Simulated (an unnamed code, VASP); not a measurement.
## Sr3Ru: VASP beside the unnamed code

```
CELL_PARAMETERS angstrom
4.76541 0.00000 0.00000
0.00000 4.76541 0.00000
0.00000 0.00000 4.76541
ATOMIC_POSITIONS crystal
Sr 0.00000 0.50000 0.50000
Sr 0.50000 0.00000 0.50000
Sr 0.50000 0.50000 0.00000
Ru 0.00000 0.00000 0.00000
```

Alike in both runs: task relaxation of cell and atoms; functional PBE; k mesh 4 × 4 × 4; occupations gaussian, width 0.1 eV; no spin polarisation.

|  | VASP | unnamed code |
| --- | --- | --- |
| version | VASP 6.6.1 | unnamed code |
| potentials or method | VASP PAW PBE potentials, release 64 (Sr_sv, Ru_pv), cutoff 600 eV | scalar-relativistic, plane waves, PAW |
| valence electrons in the cell | 44 | 46 |

```csv
,VASP,unnamed code,unnamed code less VASP
"gap on the k mesh at the Fermi level, each at its own relaxed structure (eV)",none,none,-
relaxed volume (Å³/atom),32.67,32.24,-0.426
relaxed length of the cell vector where the two differ most in proportion (Å),5.075,5.052,-0.0221
```

A gap of «none» marks a metal or a gap that the smearing closes. VASP's potentials hold 44 valence electrons a cell and the unnamed code's 46, so a difference there can come from the potentials and not from the codes.

Noted on VASP's run: the volume moved by over 15 %.

How long it took:

- unnamed code: 8.1 s of wall time on 1 thread of an Intel Xeon Platinum 8375C (Ice Lake), started by `dft run input.yaml --threads 1 --pin off --max-ram 2560MiB --backend cpu --events-out ev --progress --plain --runs-dir out`.

Each time is that of a single run on a host shared with other jobs, which can slow it. The unnamed code's time covers its whole relaxation, of 4 steps. The unnamed code was a development build. These times show the scale of the cost.
